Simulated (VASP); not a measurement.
GaN: vibrations by perturbation theory with LDA

The system is GaN.

```xyz
2
Lattice="0.0000 2.2425 2.2425 2.2425 0.0000 2.2425 2.2425 2.2425 0.0000" Properties=species:S:1:pos:R:3 pbc="T T T"
Ga    0.0000    0.0000    0.0000
N     3.3637    3.3637    3.3637
```

```yaml
Program: VASP 6.6.1
Task: vibrations by perturbation theory
Functional: LDA
Potentials_or_basis: VASP PAW LDA potentials, release 64 (Ga_d, N)
Cutoff: 520 eV
k_mesh: 10 × 10 × 10
Occupations: gaussian, width 0.01 eV
Spin: no spin polarisation
Dipole_correction: no
Further_INCAR_settings: ALGO = Normal; EDIFF = 1e-08; NBANDS = 16; IBRION = 8; NSW = 1
```

- Electronic dielectric tensor (diagonal): 5.88
- Born charges (mean of the diagonal): Ga +2.64; N -2.64 e
- Highest phonon frequency at Γ, LO-TO splitting left out: 541 cm⁻¹

Phonon frequencies in cm⁻¹ (negative: imaginary):
| q point | frequencies |
| --- | --- |
| (0.000, 0.000, 0.000) | 0 0 0 541 541 541 |

Electronic dielectric tensor:
```
5.88 0.00 0.00
0.00 5.88 0.00
0.00 0.00 5.88
```

Born effective charge tensors (e):
atom 1, Ga
```
2.64 0.00 0.00
0.00 2.64 0.00
0.00 0.00 2.64
```
atom 2, N
```
-2.64  0.00  0.00
 0.00 -2.64  0.00
 0.00  0.00 -2.64
```

Run time: 5.4 min on 1 thread of Intel(R) Xeon(R) Platinum 8259CL CPU @ 2.50GHz (Skylake/Cascade Lake), on a shared host, peak memory 0.26 GiB.

Caveat: the cell stands under pressure or tension, which shifts response properties.
